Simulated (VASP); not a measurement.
# InGaAs2 (P-4m2) in VASP: single point with r2SCAN

Aim: the single point of InGaAs2 with r2SCAN.

Everything below comes from runs of VASP 6.6.1. Logs are shortened: lines on timing, memory, paths and dates and some standing lists are left out, and cuts for length are marked.

### 1 The cell of the first run

Symmetry: P-4m2, No. 115, tetragonal system. The conventional cell has a = 4.156 Å, b = 4.156 Å, c = 5.914 Å, α = 90.00°, β = 90.00°, γ = 90.00°. Within 3.3 Å of Ga (site symmetry -4m2) lie 4 As at 2.48 Å. Within 3.3 Å of As (site symmetry 2mm) lie 2 Ga at 2.48 Å and 2 In at 2.62 Å. In (site symmetry -4m2) has 4 As at 2.62 Å within 3.5 Å.

### 2 Single point, r2SCAN

POSCAR reads:

```
InGaAs2
1.0
    4.1559802728      0.0000000000      0.0000000000
    0.0000000000      4.1559802728      0.0000000000
    0.0000000000      0.0000000000      5.9135166356
Ga As In
1 2 1
Direct
    0.0000000000      0.0000000000      0.0000000000
    0.0000000000      0.5000000000      0.2300713550
    0.5000000000      0.0000000000      0.7699286450
    0.5000000000      0.5000000000      0.5000000000
```

INCAR.step1 reads:

```
PREC = Accurate
ENCUT = 520
ISMEAR = -1
SIGMA = 0.02
LREAL = False
LASPH = True
NELM = 80
NBANDS = 26
GGA = PE
ALGO = Normal
EDIFF = 1E-4
LWAVE = True
LCHARG = False
```

INCAR.step2 reads:

```
PREC = Accurate
ENCUT = 520
EDIFF = 1E-6
ISMEAR = -1
SIGMA = 0.02
LREAL = False
LASPH = True
NELM = 80
ALGO = Normal
ISIF = 2
LWAVE = False
LCHARG = True
METAGGA = R2SCAN
LMIXTAU = True
LELF = True
LVHAR = True
NBANDS = 26
ISTART = 1
```

KPOINTS reads:

```
Automatic mesh
0
Gamma
  6 6 4
```

Potentials or basis: VASP PAW PBE potentials, release 64 (Ga_d, As, In_d).

Run with:

```
cat potpaw_PBE.64/Ga_d/POTCAR potpaw_PBE.64/As/POTCAR potpaw_PBE.64/In_d/POTCAR > POTCAR
cp INCAR.step1 INCAR
mpirun -np 1 vasp_std > vasp.out
cp INCAR.step2 INCAR
mpirun -np 1 vasp_std > vasp.out
```

OUTCAR:

```text
PREC = Accurate
   ENCUT = 520
   EDIFF = 1E-6
   ISMEAR = -1
   LREAL = False
   LASPH = True
   NELM = 80
   ISIF = 2
   METAGGA = R2SCAN
   ISTART = 1

 ion  position               nearest neighbor table
   1  0.000  0.000  0.000-   2 2.48   3 2.48   2 2.48   3 2.48
   2  0.000  0.500  0.230-   1 2.48   1 2.48   4 2.62   4 2.62
   3  0.500  0.000  0.770-   1 2.48   1 2.48   4 2.62   4 2.62
   4  0.500  0.500  0.500-   2 2.62   3 2.62   3 2.62   2 2.62

  LATTYP: Found a simple tetragonal cell.
 ALAT       =     4.1559802728
 C/A-ratio  =     1.4228933362

  Lattice vectors:

 A1 = (   4.1559802728,   0.0000000000,   0.0000000000)
 A2 = (   0.0000000000,   4.1559802728,   0.0000000000)
 A3 = (   0.0000000000,   0.0000000000,   5.9135166356)

Analysis of symmetry for initial positions (statically):
=====================================================================
 Subroutine PRICEL returns:
 Original cell was already a primitive cell.

 Routine SETGRP: Setting up the symmetry group for a
 simple tetragonal supercell.

 Subroutine GETGRP returns: Found  8 space group operations
 (whereof  8 operations were pure point group operations)
 out of a pool of 16 trial point group operations.

The static configuration has the point symmetry D_2d.

Analysis of symmetry for dynamics (positions and initial velocities):
=====================================================================
 Subroutine PRICEL returns:
 Original cell was already a primitive cell.

 Routine SETGRP: Setting up the symmetry group for a
 simple tetragonal supercell.

 Subroutine GETGRP returns: Found  8 space group operations
 (whereof  8 operations were pure point group operations)
 out of a pool of 16 trial point group operations.

The dynamic configuration has the point symmetry D_2d.

 Subroutine INISYM returns: Found  8 space group operations
 (whereof  8 operations are pure point group operations),
 and found     1 'primitive' translations

----------------------------------------------------------------------------------------

                                     Primitive cell

  volume of cell :     102.1393

  direct lattice vectors                    reciprocal lattice vectors
     4.155980273  0.000000000  0.000000000     0.240617119  0.000000000  0.000000000
     0.000000000  4.155980273  0.000000000     0.000000000  0.240617119  0.000000000
     0.000000000  0.000000000  5.913516636     0.000000000  0.000000000  0.169104115

  length of vectors
     4.155980273  4.155980273  5.913516636     0.240617119  0.240617119  0.169104115

  position of ions in fractional coordinates (direct lattice)
     0.000000000  0.000000000  0.000000000
     0.000000000  0.500000000  0.230071355
     0.500000000  0.000000000  0.769928645
     0.500000000  0.500000000  0.500000000

  ion indices of the primitive-cell ions
   primitive index   ion index
                 1           1
                 2           2
                 3           3
                 4           4

----------------------------------------------------------------------------------------

 KPOINTS: Automatic mesh

Automatic generation of k-mesh.
 Grid dimensions read from file:
 generate k-points for:    6    6    4

 Generating k-lattice:

  Cartesian coordinates                     Fractional coordinates (reciprocal lattice)
     0.040102853  0.000000000  0.000000000     0.166666667  0.000000000  0.000000000
     0.000000000  0.040102853  0.000000000     0.000000000  0.166666667  0.000000000
     0.000000000  0.000000000  0.042276029     0.000000000  0.000000000  0.250000000

  Length of vectors
     0.040102853  0.040102853  0.042276029

  Shift w.r.t. Gamma in fractional coordinates (k-lattice)
     0.000000000  0.000000000  0.000000000

 Subroutine IBZKPT returns following result:
 ===========================================

 Found     30 irreducible k-points:

 Following reciprocal coordinates:
            Coordinates               Weight
  0.000000  0.000000  0.000000      1.000000
  0.166667  0.000000  0.000000      4.000000
  0.333333  0.000000  0.000000      4.000000
  0.500000  0.000000  0.000000      2.000000
  0.166667  0.166667  0.000000      4.000000
  0.333333  0.166667  0.000000      8.000000
[... 16 lines left out ...]
  0.333333  0.000000  0.500000      4.000000
  0.500000  0.000000  0.500000      2.000000
 [... further k-points ...]
   k-points           NKPTS =     30   k-points in BZ     NKDIM =     30   number of bands    NBANDS=     26
   number of dos      NEDOS =    301   number of ions     NIONS =      4
   total plane-waves  NPLWV =  49152
   dimension x,y,z NGX =    32 NGY =   32 NGZ =   48
   dimension x,y,z NGXF=    64 NGYF=   64 NGZF=   96
   ions per type =               1   2   1
   NGX,Y,Z   is equivalent  to a cutoff of  12.80, 12.80, 13.49 a.u.
   NGXF,Y,Z  is equivalent  to a cutoff of  25.60, 25.60, 26.99 a.u.
 SYSTEM =  unknown system
   PREC   = accura    normal or accurate (medium, high low for compatibility)
   ISTART =      1    job   : 0-new  1-cont  2-samecut
   ICHARG =      0    charge: 1-file 2-atom 10-const
   ISPIN  =      1    spin polarized calculation?
   LNONCOLLINEAR =      F non collinear calculations
   LSORBIT =      F    spin-orbit coupling
   LASPH  =      T    aspherical Exc in radial PAW
   ENCUT  =  520.0 eV  38.22 Ry    6.18 a.u.   7.73  7.73 11.00*2*pi/ulx,y,z
   NELM   =     80;   NELMIN=  2; NELMDL=  0     # of ELM steps
   EDIFF  = 0.1E-05   stopping-criterion for ELM
   LREAL  =      F    real-space projection
   EDIFFG = 0.1E-04   stopping-criterion for IOM
   NSW    =      0    number of steps for IOM
   IBRION =     -1    ionic relax: 0-MD 1-quasi-New 2-CG
   NFREE  =      0    steps in history (QN), initial steepest desc. (CG)
   ISIF   =      2    stress and relaxation
   ISYM   =      2    0-nonsym 1-usesym 2-fastsym
   POTIM  = 0.5000    time-step for ionic-motion
   TEBEG  =    0.0;   TEEND  =   0.0 temperature during run
   PSTRESS=    0.0 pullay stress
   NELECT =      36.0000    total number of electrons
   NUPDOWN=      -1.0000    fix difference up-down
   EMIN   =  10.00;   EMAX   =-10.00  energy-range for DOS
   EFERMI =   0.00;   METHOD = LEGACY
   ISMEAR =    -1;   SIGMA  =   0.02  broadening in eV -4-tet -1-fermi 0-gaus
   EFERMI_NEDOS =   21; number of points for ismear=-14 and -15
   IALGO  =     38    algorithm
   IMIX   =      4    mixing-type and parameters
     AMIX     =   0.40;   BMIX     =  1.00
     AMIX_MAG =   1.60;   BMIX_MAG =  1.00
  volume/ion in A,a.u.               =      25.53       172.32
  Fermi-wavevector in a.u.,A,eV,Ry     =   1.156409  2.185296 18.194818  1.337281
  Thomas-Fermi vector in A             =   2.293029
   LORBIT       =      0    0 simple, 1 ext, 2 COOP (PROOUT), +10 PAW based schemes
   METAGGA = R2SCAN    functional components
   LHFCALC =     F    Hartree Fock is set to
   AEXX    =    0.0000 exact exchange contribution
   IVDW    =     0    specifies the selected vdW correction
   LEPSILON=     F    determine dielectric tensor
   LRPA    =     F    only Hartree local field effects (RPA)
 non-spin polarized calculation
  energy-cutoff  :      520.00
  volume of cell :      102.14
 maximum number of plane-waves:      2770
 NGX is ok and might be reduce to    32
   NGX = 15   NGY = 15   NGZ = 21

 number of electron      35.9999987 magnetization

 Free energy of the ion-electron system (eV)
  ---------------------------------------------------
  ext. energy  EPLUGINS =         0.00000000
  ---------------------------------------------------
  free energy    TOTEN  =       -65.00930692 eV

  energy without entropy =      -65.00930215  energy(sigma->0) =      -65.00930454

 E-fermi :   4.0528     XC(G=0):  -9.8576

 val. band max:        3.9013761056   @ k =   0.0000   0.0000   0.0000
 cond. band min:       4.1901002348   @ k =   0.0000   0.0000   0.0000
 fundamental gap:      0.2887241292
 Fermi energy:         4.0527748661

 k-point     1 :       0.0000    0.0000    0.0000
  band No.  band energies     occupation
      1     -11.4576      2.00000
      2     -11.3831      2.00000
      3     -11.3831      2.00000
      4     -11.3428      2.00000
      5     -11.3062      2.00000
      6     -11.0504      2.00000
[... 18 lines left out ...]
     25      11.8568      0.00000
     26      13.7370      0.00000

 k-point     2 :       0.1667    0.0000    0.0000
  band No.  band energies     occupation
      1     -11.4527      2.00000
      2     -11.3920      2.00000
      3     -11.3823      2.00000
      4     -11.3400      2.00000
      5     -11.3080      2.00000
      6     -11.0398      2.00000
[... 18 lines left out ...]
     25      12.5639      0.00000
     26      12.5977      0.00000

 k-point     3 :       0.3333    0.0000    0.0000
  band No.  band energies     occupation
      1     -11.4435      2.00000
      2     -11.4089      2.00000
      3     -11.3807      2.00000
      4     -11.3346      2.00000
      5     -11.3116      2.00000
      6     -11.0263      2.00000
[... 18 lines left out ...]
     25      11.1663      0.00000
     26      11.5355      0.00000

 k-point     4 :       0.5000    0.0000    0.0000
  band No.  band energies     occupation
      1     -11.4388      2.00000
      2     -11.4176      2.00000
      3     -11.3799      2.00000
      4     -11.3319      2.00000
      5     -11.3135      2.00000
      6     -11.0281      2.00000
[... 18 lines left out ...]
     25      10.0545      0.00000
     26      10.3132      0.00000

 k-point     5 :       0.1667    0.1667    0.0000
  band No.  band energies     occupation
      1     -11.4492      2.00000
      2     -11.4007      2.00000
      3     -11.3802      2.00000
      4     -11.3381      2.00000
      5     -11.3100      2.00000
      6     -11.0296      2.00000
[... 18 lines left out ...]
     25      11.0719      0.00000
     26      11.4068      0.00000

 k-point     6 :       0.3333    0.1667    0.0000
  band No.  band energies     occupation
      1     -11.4434      2.00000
      2     -11.4170      2.00000
      3     -11.3764      2.00000
      4     -11.3337      2.00000
      5     -11.3140      2.00000
      6     -11.0176      2.00000
[... 427 lines left out ...]
 k-point    21 :       0.0000    0.0000    0.5000
  band No.  band energies     occupation
      1     -11.4502      2.00000
      2     -11.3815      2.00000
      3     -11.3815      2.00000
      4     -11.3421      2.00000
      5     -11.3060      2.00000
      6     -11.0776      2.00000
[... 18 lines left out ...]
     25      10.7437      0.00000
     26      10.9257      0.00000

 k-point    22 :       0.1667    0.0000    0.5000
  band No.  band energies     occupation
      1     -11.4471      2.00000
      2     -11.3915      2.00000
      3     -11.3813      2.00000
      4     -11.3394      2.00000
      5     -11.3082      2.00000
      6     -11.0635      2.00000
[... 18 lines left out ...]
     25      10.1343      0.00000
     26      10.4449      0.00000

 k-point    23 :       0.3333    0.0000    0.5000
  band No.  band energies     occupation
      1     -11.4425      2.00000
      2     -11.4093      2.00000
      3     -11.3810      2.00000
      4     -11.3345      2.00000
      5     -11.3125      2.00000
      6     -11.0417      2.00000
[... 18 lines left out ...]
     25      10.8496      0.00000
     26      11.4256      0.00000

 k-point    24 :       0.5000    0.0000    0.5000
  band No.  band energies     occupation
      1     -11.4412      2.00000
      2     -11.4172      2.00000
      3     -11.3809      2.00000
      4     -11.3322      2.00000
      5     -11.3146      2.00000
      6     -11.0370      2.00000
[... 18 lines left out ...]
     25      11.4373      0.00000
     26      11.7707      0.00000

 [... further k-points ...]
[... 5 lines left out ...]
  --------------------------------------------------------------------------------------
  -------------------------------------------------------------------------------------
  Total        0.0117898      0.0117898      0.0008993      0.0000000      0.0000000     -0.0000000
  in kB        0.1849365      0.1849365      0.0141058      0.0000000      0.0000000     -0.0000000
  external PRESSURE =       0.1279930 kB  Pullay stress =       0.0000000 kB

 VOLUME and BASIS-vectors are now :
 -----------------------------------------------------------------------------
  energy-cutoff  :      520.00
  volume of cell :      102.14
      direct lattice vectors                 reciprocal lattice vectors
     4.155980273  0.000000000  0.000000000     0.240617119  0.000000000  0.000000000
     0.000000000  4.155980273  0.000000000     0.000000000  0.240617119  0.000000000
     0.000000000  0.000000000  5.913516636     0.000000000  0.000000000  0.169104115

 POSITION                                       TOTAL-FORCE (eV/Angst)
 -----------------------------------------------------------------------------------
      0.00000      0.00000      0.00000         0.000000      0.000000      0.000000
      0.00000      2.07799      1.36053        -0.000000      0.000000      0.002180
      2.07799      0.00000      4.55299         0.000000      0.000000     -0.002180
      2.07799      2.07799      2.95676         0.000000     -0.000000      0.000000
 -----------------------------------------------------------------------------------
    total drift:                                0.000000      0.000000     -0.000000

  FREE ENERGIE OF THE ION-ELECTRON SYSTEM (eV)
  ---------------------------------------------------
  free  energy   TOTEN  =       -65.0093069231 eV

  energy  without entropy=      -65.0093021534  energy(sigma->0) =      -65.00930454
```

Wall time 7.3 min (1 thread of Intel Xeon 8259CL, shared host); peak memory 0.28 GiB.

Results:

```yaml
Free_energy: -65.0093 eV
Pressure: 0.0 GPa
Band_gap_on_the_k_mesh: 0.29 eV
```

Forces in eV/Å, atoms in the order of the input:
```
Ga   0.000  0.000  0.000
As   0.000  0.000  0.002
As   0.000  0.000 -0.002
In   0.000  0.000  0.000
```

Caveat: the PAW data sets were made with another functional, which shifts forces and pressure a little; spin-orbit coupling is left out, which moves the levels of the heavy elements.
